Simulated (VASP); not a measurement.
Here is a VASP 6.6.1 calculation.

File INCAR:

```
SYSTEM = YIn
ALGO = Normal
EDIFF = 1E-7
EDIFFG = -0.01
ENCUT = 500
GGA = CA
GGA_COMPAT = .False.
IBRION = 2
ISIF = 8
ISMEAR = -1
LASPH = .True.
LCHARG = .False.
LREAL = .False.
LWAVE = .False.
NELM = 120
NELMIN = 4
NSW = 60
PREC = Accurate
SIGMA = 0.05
```

Contents of KPOINTS:

```
k-points
0
Gamma
  5 5 5
  0 0 0
```

POSCAR

```
YIn
1.0
    3.8100000000      0.0000000000      0.0000000000
    0.0000000000      3.8100000000      0.0000000000
    0.0000000000      0.0000000000      3.8100000000
Y In
1 1
Direct
    0.5000000000      0.5000000000      0.5000000000
    0.0000000000      0.0000000000      0.0000000000
```

Potentials or basis: VASP PAW LDA potentials, release 64 (Y_sv, In_d).

Launch:

```console
$ cat potpaw_LDA.64/Y_sv/POTCAR potpaw_LDA.64/In_d/POTCAR > POTCAR
$ mpirun -np 1 vasp_std > vasp.out
```

Predict the relaxed cell.

a = 3.673 Å, b = 3.673 Å, c = 3.673 Å, α = 90.00°, β = 90.00°, γ = 90.00°.

What does it give for the relaxed volume?

24.78 Å³/atom.

What does it give for the space group after relaxing (to 0.1 Å)?

Pm-3m (No. 221).

Step by step:
| step | energy change (eV) | largest force (eV/Å) | pressure (GPa) | volume (Å³) |
| --- | --- | --- | --- | --- |
| 1 | 0.0000 | 0.0000 | -5.94 | 55.31 |
| 2 | -0.0975 | 0.0000 | 3.22 | 47.49 |
| 3 | -0.1177 | 0.0000 | 0.03 | 49.56 |

 LDA usually gives volumes a few per cent too small.

The LDA cell relaxation behind this (2 atoms in its input) took 24 s of wall time on one MPI rank of Intel Xeon 8481C. The host was shared, so the time is rough.
